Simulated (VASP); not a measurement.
# InSb (zincblende type) (F-43m) in VASP: a series of runs

InSb (zincblende type) is run at these levels: LDA; tasks: single point.

Everything below comes from runs of VASP 6.6.1. Logs are shortened: lines on timing, memory, paths and dates and some standing lists are left out, and cuts for length are marked.

## 1. The cell of the first run

The structure is cubic, space group F-43m (No. 216). The conventional cell has a = 6.318 Å, b = 6.318 Å, c = 6.318 Å, α = 90.00°, β = 90.00°, γ = 90.00°. In (site symmetry -43m) has 4 Sb at 2.74 Å within 3.6 Å. Sb (site symmetry -43m) has 4 In at 2.74 Å within 3.6 Å.

## 2. Single point, LDA (31.53 Å³/atom)

INCAR reads:

```
PREC = Accurate
ENCUT = 500
EDIFF = 1E-6
ISMEAR = -1
SIGMA = 0.1
LREAL = False
LASPH = True
NELM = 120
ALGO = Normal
ISIF = 2
LWAVE = False
LCHARG = True
LELF = True
LVHAR = True
NBANDS = 16
GGA_COMPAT = False
```

KPOINTS reads:

```
regular mesh
0
Gamma
  11 11 11
```

POSCAR reads:

```
InSb
1.0
    0.0000000000      3.1591099571      3.1591099571
    3.1591099571      0.0000000000      3.1591099571
    3.1591099571      3.1591099571      0.0000000000
In Sb
1 1
Direct
    0.0000000000      0.0000000000      0.0000000000
    0.2500000000      0.2500000000      0.2500000000
```

Potentials or basis: VASP PAW LDA potentials, release 64 (In_d, Sb).

Launch:

```bash
$ cat potpaw_LDA.64/In_d/POTCAR potpaw_LDA.64/Sb/POTCAR > POTCAR
$ mpirun -np 1 vasp_std > vasp.out
```

OUTCAR:

```text
PREC = Accurate
   ENCUT = 500
   EDIFF = 1E-6
   ISMEAR = -1
   LREAL = False
   LASPH = True
   NELM = 120
   ISIF = 2

 ion  position               nearest neighbor table
   1  0.000  0.000  0.000-   2 2.74   2 2.74   2 2.74   2 2.74
   2  0.250  0.250  0.250-   1 2.74   1 2.74   1 2.74   1 2.74

  LATTYP: Found a face centered cubic cell.
 ALAT       =     6.3182199142

  Lattice vectors:

 A1 = (   0.0000000000,   3.1591099571,   3.1591099571)
 A2 = (   3.1591099571,   0.0000000000,   3.1591099571)
 A3 = (   3.1591099571,   3.1591099571,   0.0000000000)

Analysis of symmetry for initial positions (statically):
=====================================================================
 Subroutine PRICEL returns:
 Original cell was already a primitive cell.

 Routine SETGRP: Setting up the symmetry group for a
 face centered cubic supercell.

 Subroutine GETGRP returns: Found 24 space group operations
 (whereof 24 operations were pure point group operations)
 out of a pool of 48 trial point group operations.

The static configuration has the point symmetry T_d .

Analysis of symmetry for dynamics (positions and initial velocities):
=====================================================================
 Subroutine PRICEL returns:
 Original cell was already a primitive cell.

 Routine SETGRP: Setting up the symmetry group for a
 face centered cubic supercell.

 Subroutine GETGRP returns: Found 24 space group operations
 (whereof 24 operations were pure point group operations)
 out of a pool of 48 trial point group operations.

The dynamic configuration has the point symmetry T_d .

 Subroutine INISYM returns: Found 24 space group operations
 (whereof 24 operations are pure point group operations),
 and found     1 'primitive' translations

----------------------------------------------------------------------------------------

                                     Primitive cell

  volume of cell :      63.0557

  direct lattice vectors                    reciprocal lattice vectors
     0.000000000  3.159109957  3.159109957    -0.158272427  0.158272427  0.158272427
     3.159109957  0.000000000  3.159109957     0.158272427 -0.158272427  0.158272427
     3.159109957  3.159109957  0.000000000     0.158272427  0.158272427 -0.158272427

  length of vectors
     4.467656146  4.467656146  4.467656146     0.274135885  0.274135885  0.274135885

  position of ions in fractional coordinates (direct lattice)
     0.000000000  0.000000000  0.000000000
     0.250000000  0.250000000  0.250000000

  ion indices of the primitive-cell ions
   primitive index   ion index
                 1           1
                 2           2

----------------------------------------------------------------------------------------

 KPOINTS: regular mesh

Automatic generation of k-mesh.
 Grid dimensions read from file:
 generate k-points for:   11   11   11

 Generating k-lattice:

  Cartesian coordinates                     Fractional coordinates (reciprocal lattice)
    -0.014388402  0.014388402  0.014388402     0.090909091  0.000000000  0.000000000
     0.014388402 -0.014388402  0.014388402     0.000000000  0.090909091  0.000000000
     0.014388402  0.014388402 -0.014388402     0.000000000  0.000000000  0.090909091

  Length of vectors
     0.024921444  0.024921444  0.024921444

  Shift w.r.t. Gamma in fractional coordinates (k-lattice)
     0.000000000  0.000000000  0.000000000

 Subroutine IBZKPT returns following result:
 ===========================================

 Found     56 irreducible k-points:

 Following reciprocal coordinates:
            Coordinates               Weight
  0.000000  0.000000  0.000000      1.000000
  0.090909  0.000000  0.000000      8.000000
  0.181818  0.000000  0.000000      8.000000
  0.272727  0.000000  0.000000      8.000000
  0.363636  0.000000  0.000000      8.000000
  0.454545  0.000000  0.000000      8.000000
[... 16 lines left out ...]
 -0.272727  0.181818  0.000000     24.000000
 -0.181818  0.181818  0.000000     12.000000
 [... further k-points ...]
   k-points           NKPTS =     56   k-points in BZ     NKDIM =     56   number of bands    NBANDS=     16
   number of dos      NEDOS =    301   number of ions     NIONS =      2
   total plane-waves  NPLWV =  46656
   dimension x,y,z NGX =    36 NGY =   36 NGZ =   36
   dimension x,y,z NGXF=    72 NGYF=   72 NGZF=   72
   ions per type =               1   1
   NGX,Y,Z   is equivalent  to a cutoff of  13.40, 13.40, 13.40 a.u.
   NGXF,Y,Z  is equivalent  to a cutoff of  26.79, 26.79, 26.79 a.u.
 SYSTEM =  unknown system
   PREC   = accura    normal or accurate (medium, high low for compatibility)
   ISTART =      0    job   : 0-new  1-cont  2-samecut
   ICHARG =      2    charge: 1-file 2-atom 10-const
   ISPIN  =      1    spin polarized calculation?
   LNONCOLLINEAR =      F non collinear calculations
   LSORBIT =      F    spin-orbit coupling
   LASPH  =      T    aspherical Exc in radial PAW
   ENCUT  =  500.0 eV  36.75 Ry    6.06 a.u.   8.15  8.15  8.15*2*pi/ulx,y,z
   NELM   =    120;   NELMIN=  2; NELMDL= -5     # of ELM steps
   EDIFF  = 0.1E-05   stopping-criterion for ELM
   LREAL  =      F    real-space projection
   EDIFFG = 0.1E-04   stopping-criterion for IOM
   NSW    =      0    number of steps for IOM
   IBRION =     -1    ionic relax: 0-MD 1-quasi-New 2-CG
   NFREE  =      0    steps in history (QN), initial steepest desc. (CG)
   ISIF   =      2    stress and relaxation
   ISYM   =      2    0-nonsym 1-usesym 2-fastsym
   POTIM  = 0.5000    time-step for ionic-motion
   TEBEG  =    0.0;   TEEND  =   0.0 temperature during run
   PSTRESS=    0.0 pullay stress
   NELECT =      18.0000    total number of electrons
   NUPDOWN=      -1.0000    fix difference up-down
   EMIN   =  10.00;   EMAX   =-10.00  energy-range for DOS
   EFERMI =   0.00;   METHOD = LEGACY
   ISMEAR =    -1;   SIGMA  =   0.10  broadening in eV -4-tet -1-fermi 0-gaus
   EFERMI_NEDOS =   21; number of points for ismear=-14 and -15
   IALGO  =     38    algorithm
   IMIX   =      4    mixing-type and parameters
     AMIX     =   0.40;   BMIX     =  1.00
     AMIX_MAG =   1.60;   BMIX_MAG =  1.00
  volume/ion in A,a.u.               =      31.53       212.76
  Fermi-wavevector in a.u.,A,eV,Ry     =   1.077931  2.036994 15.809086  1.161935
  Thomas-Fermi vector in A             =   2.213856
   LORBIT       =      0    0 simple, 1 ext, 2 COOP (PROOUT), +10 PAW based schemes
   GGA     = CA    functional components
   LHFCALC =     F    Hartree Fock is set to
   AEXX    =    0.0000 exact exchange contribution
   IVDW    =     0    specifies the selected vdW correction
   LEPSILON=     F    determine dielectric tensor
   LRPA    =     F    only Hartree local field effects (RPA)
 non-spin polarized calculation
  energy-cutoff  :      500.00
  volume of cell :       63.06
 maximum number of plane-waves:      1639
 NGX is ok and might be reduce to    36

 number of electron      18.0000003 magnetization

 Free energy of the ion-electron system (eV)
  ---------------------------------------------------
  ext. energy  EPLUGINS =         0.00000000
  ---------------------------------------------------
  free energy    TOTEN  =        -8.17379512 eV

  energy without entropy =       -8.17267166  energy(sigma->0) =       -8.17323339

 E-fermi :   5.9509     XC(G=0):  -9.3110

 val. band max:        5.8072258341   @ k =   0.0000   0.0000   0.0000
 cond. band min:       6.3032714451   @ k =   0.4545   0.0000   0.0000
 fundamental gap:      0.4960456109
 Fermi energy:         5.9508756790

 k-point     1 :       0.0000    0.0000    0.0000
  band No.  band energies     occupation
      1      -9.0150      2.00000
      2      -9.0150      2.00000
      3      -9.0150      2.00000
      4      -8.9041      2.00000
      5      -8.9041      2.00000
      6      -5.5485      2.00000
[... 8 lines left out ...]
     15      14.1387      0.00000
     16      14.1387      0.00000

 k-point     2 :       0.0909    0.0000    0.0000
  band No.  band energies     occupation
      1      -9.0206      2.00000
      2      -9.0126      2.00000
      3      -9.0126      2.00000
      4      -8.9043      2.00000
      5      -8.9043      2.00000
      6      -5.4640      2.00000
[... 8 lines left out ...]
     15      13.4538      0.00000
     16      13.4538      0.00000

 k-point     3 :       0.1818    0.0000    0.0000
  band No.  band energies     occupation
      1      -9.0356      2.00000
      2      -9.0065      2.00000
      3      -9.0065      2.00000
      4      -8.9047      2.00000
      5      -8.9047      2.00000
      6      -5.2177      2.00000
[... 8 lines left out ...]
     15      13.0098      0.00000
     16      13.0098      0.00000

 k-point     4 :       0.2727    0.0000    0.0000
  band No.  band energies     occupation
      1      -9.0546      2.00000
      2      -8.9992      2.00000
      3      -8.9992      2.00000
      4      -8.9045      2.00000
      5      -8.9045      2.00000
      6      -4.8357      2.00000
[... 8 lines left out ...]
     15      13.1164      0.00000
     16      13.1164      0.00000

 k-point     5 :       0.3636    0.0000    0.0000
  band No.  band energies     occupation
      1      -9.0718      2.00000
      2      -8.9933      2.00000
      3      -8.9933      2.00000
      4      -8.9034      2.00000
      5      -8.9034      2.00000
      6      -4.3852      2.00000
[... 8 lines left out ...]
     15      13.7944      0.00000
     16      13.7944      0.00000

 k-point     6 :       0.4545    0.0000    0.0000
  band No.  band energies     occupation
      1      -9.0818      2.00000
      2      -8.9903      2.00000
      3      -8.9903      2.00000
      4      -8.9023      2.00000
      5      -8.9023      2.00000
      6      -4.0311      2.00000
[... 8 lines left out ...]
     15      14.7650      0.00000
     16      14.7650      0.00000
[... 267 lines left out ...]
 k-point    21 :      -0.4545    0.1818    0.0000
  band No.  band energies     occupation
      1      -9.0924      2.00000
      2      -8.9833      2.00000
      3      -8.9794      2.00000
      4      -8.9093      2.00000
      5      -8.9018      2.00000
      6      -3.7487      2.00000
[... 8 lines left out ...]
     15      14.5786      0.00000
     16      14.5962      0.00000

 k-point    22 :      -0.3636    0.1818    0.0000
  band No.  band energies     occupation
      1      -9.0879      2.00000
      2      -8.9845      2.00000
      3      -8.9826      2.00000
      4      -8.9060      2.00000
      5      -8.9050      2.00000
      6      -3.8879      2.00000
[... 8 lines left out ...]
     15      13.4317      0.00000
     16      14.6447      0.00000

 k-point    23 :      -0.2727    0.1818    0.0000
  band No.  band energies     occupation
      1      -9.0770      2.00000
      2      -8.9890      2.00000
      3      -8.9874      2.00000
      4      -8.9076      2.00000
      5      -8.9038      2.00000
      6      -4.2841      2.00000
[... 8 lines left out ...]
     15      13.9643      0.00000
     16      15.4966      0.00000

 k-point    24 :      -0.1818    0.1818    0.0000
  band No.  band energies     occupation
      1      -9.0621      2.00000
      2      -8.9970      2.00000
      3      -8.9924      2.00000
      4      -8.9082      2.00000
      5      -8.9030      2.00000
      6      -4.7051      2.00000
[... 8 lines left out ...]
     15      13.8778      0.00000
     16      14.3501      0.00000

 [... further k-points ...]
[... 5 lines left out ...]
  --------------------------------------------------------------------------------------
  -------------------------------------------------------------------------------------
  Total        1.3669216      1.3669216      1.3669216     -0.0000000      0.0000000     -0.0000000
  in kB       34.7320129     34.7320129     34.7320129     -0.0000000      0.0000000     -0.0000000
  external PRESSURE =      34.7320129 kB  Pullay stress =       0.0000000 kB

 VOLUME and BASIS-vectors are now :
 -----------------------------------------------------------------------------
  energy-cutoff  :      500.00
  volume of cell :       63.06
      direct lattice vectors                 reciprocal lattice vectors
     0.000000000  3.159109957  3.159109957    -0.158272427  0.158272427  0.158272427
     3.159109957  0.000000000  3.159109957     0.158272427 -0.158272427  0.158272427
     3.159109957  3.159109957  0.000000000     0.158272427  0.158272427 -0.158272427

 POSITION                                       TOTAL-FORCE (eV/Angst)
 -----------------------------------------------------------------------------------
      0.00000      0.00000      0.00000         0.000000      0.000000      0.000000
      1.57955      1.57955      1.57955        -0.000000     -0.000000     -0.000000
 -----------------------------------------------------------------------------------
    total drift:                                0.000000      0.000000      0.000000

  FREE ENERGIE OF THE ION-ELECTRON SYSTEM (eV)
  ---------------------------------------------------
  free  energy   TOTEN  =        -8.1737951233 eV

  energy  without entropy=       -8.1726716632  energy(sigma->0) =       -8.17323339
```

Wall time 30 s (1 thread of Intel Xeon 8481C, shared host); peak memory 0.21 GiB.

Results:

```yaml
Free_energy: -8.1738 eV
Pressure: 3.5 GPa
Band_gap_on_the_k_mesh: 0.07 eV
```

Caveat: the cell stands under pressure; the smearing spreads over this small gap; semilocal functionals underestimate gaps, and a narrow one can read as zero; spin-orbit coupling is left out, which moves the levels of the heavy elements; an odd mesh through Γ misses points on the zone boundary, where band edges can lie.

(Continued in part 2 of 2.)

The gap in the log of VASP goes by the Fermi energy; the results here count the filled bands.